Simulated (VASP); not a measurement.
Write the native input for VASP 6.6.1 that does the following.

```yaml
Task: single point
Functional: r2SCAN
Potentials_or_basis: VASP PAW PBE potentials, release 64 (Cr_pv, S, Te)
Cutoff: 440 eV
k_mesh: 6 × 6 × 1
Occupations: methfessel-paxton, width 0.2 eV
Spin: no spin polarisation
Dipole_correction: yes
Further_INCAR_settings: ALGO = Normal; EDIFF = 1e-06; NBANDS = 19
```

System: CrTeS, a slab with vacuum.

```
Cr S Te
1.0
     3.32243    0.00000    0.00000
    -1.66122    2.87731    0.00000
     0.00000    0.00000   30.08207
Cr S Te
1 1 1
Direct
  0.00000 0.00000 0.30628
  0.33333 0.66667 0.34681
  0.66667 0.33333 0.24446
```

These files were run (other wordings do the same):

POSCAR

```
CrTeS
1.0
    3.3224311609      0.0000000000      0.0000000000
   -1.6612155804      2.8773097877      0.0000000000
    0.0000000000      0.0000000000     30.0820667296
Cr S Te
1 1 1
Direct
    0.0000000000      0.0000000000      0.3062763531
    0.3333333333      0.6666666667      0.3468051693
    0.6666666667      0.3333333333      0.2444631923
```

INCAR.step1

```
PREC = Accurate ; ENCUT = 440
ISMEAR = 1 ; SIGMA = 0.2
LREAL = False ; LASPH = True
NELM = 120 ; LDIPOL = True
IDIPOL = 3 ; DIPOL = 0.5 0.5 0.299
NBANDS = 19 ; GGA = PE
ALGO = Normal ; EDIFF = 1E-5
LWAVE = True ; LCHARG = False
GGA_COMPAT = False ; NELMDL = -8
```

INCAR.step2

```
PREC = Accurate ; ENCUT = 440
EDIFF = 1E-6 ; ISMEAR = 1
SIGMA = 0.2 ; LREAL = False
LASPH = True ; NELM = 120
ALGO = Normal ; ISIF = 2
LWAVE = False ; LCHARG = True
LDIPOL = True ; IDIPOL = 3
DIPOL = 0.5 0.5 0.299 ; METAGGA = R2SCAN
LMIXTAU = True ; LELF = True
LVHAR = True ; LVACPOTAV = True
NBANDS = 19 ; ISTART = 1
GGA_COMPAT = False
```

KPOINTS

```
Automatic mesh
0
Gamma
  6 6 1
```

Potentials or basis: VASP PAW PBE potentials, release 64 (Cr_pv, S, Te).

Command:

```console
$ cat potpaw_PBE.64/Cr_pv/POTCAR potpaw_PBE.64/S/POTCAR potpaw_PBE.64/Te/POTCAR > POTCAR
$ cp INCAR.step1 INCAR
$ mpirun -np 1 vasp_std > vasp.out
$ cp INCAR.step2 INCAR
$ mpirun -np 1 vasp_std > vasp.out
```

Results of the run:

| Item | Value |
| --- | --- |
| Largest force | 0.126 eV/Å |
| Band gap on the k mesh | zero (bands 12 and 13 overlap by 0.25 eV) |

Caveat: the k points lie up to 0.36 Å⁻¹ apart; the PAW data sets were made with another functional, which shifts forces and pressure a little; spin-orbit coupling is left out, which moves the levels of the heavy elements; the run has no spin polarisation.

It took 7.6 min on 1 thread of Intel Xeon 8259CL, with other jobs on the host, peak memory 0.4 GiB.
